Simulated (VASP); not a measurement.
Here is a VASP 6.6.1 calculation.

File POSCAR:

```
CsBr
1.0
    0.0000000000      4.0917654537      3.9673757839
    4.0917654537      0.0000000000      3.9673757839
    4.0917654537      4.0917654537      0.0000000000
Cs Br
1 1
Direct
    0.0000000000      0.0000000000      0.0000000000
    0.2500000000      0.2500000000      0.2500000000
```

File INCAR.step1:

```
PREC = Accurate ; ENCUT = 520
EDIFF = 1E-5 ; ISMEAR = 0
SIGMA = 0.01 ; LREAL = False
LASPH = True ; NELM = 100
ALGO = Normal ; ISIF = 2
LWAVE = True ; LCHARG = False
NBANDS = 15 ; GGA = PE
```

INCAR.step2

```
PREC = Accurate ; ENCUT = 520
EDIFF = 1E-7 ; ISMEAR = 0
SIGMA = 0.01 ; LREAL = False
LASPH = True ; NELM = 100
ALGO = Normal ; ISIF = 2
LWAVE = False ; LCHARG = False
GGA = PE ; LHFCALC = True
HFSCREEN = 0.2079 ; PRECFOCK = Normal
NBANDS = 15 ; ISTART = 1
```

Contents of KPOINTS:

```
Automatic mesh
0
Gamma
  4 4 4
```

Potentials or basis: VASP PAW PBE potentials, release 64 (Cs_sv, Br).

Command:

```sh
$ cat potpaw_PBE.64/Cs_sv/POTCAR potpaw_PBE.64/Br/POTCAR > POTCAR
$ cp INCAR.step1 INCAR
$ mpirun -np 1 vasp_std > vasp.out
$ cp INCAR.step2 INCAR
$ mpirun -np 1 vasp_std > vasp.out
```

What does it give for the pressure?

0.2 GPa.

Estimate the band gap on the k mesh.

5.06 eV, indirect (least direct gap 5.28 eV).

Caveat: the cell differs from its parent crystal (uniaxial z strain -3.0%); the PAW data sets were made with another functional, which shifts forces and pressure a little; spin-orbit coupling is left out, which moves the levels of the heavy elements. A k mesh can miss the band edges.

Cost: the HSE06 single point behind this (2 atoms in its input) took 29 min of wall time on one MPI rank of Intel Xeon Platinum 8259CL (Skylake/Cascade Lake). The host was shared, so the time is rough.
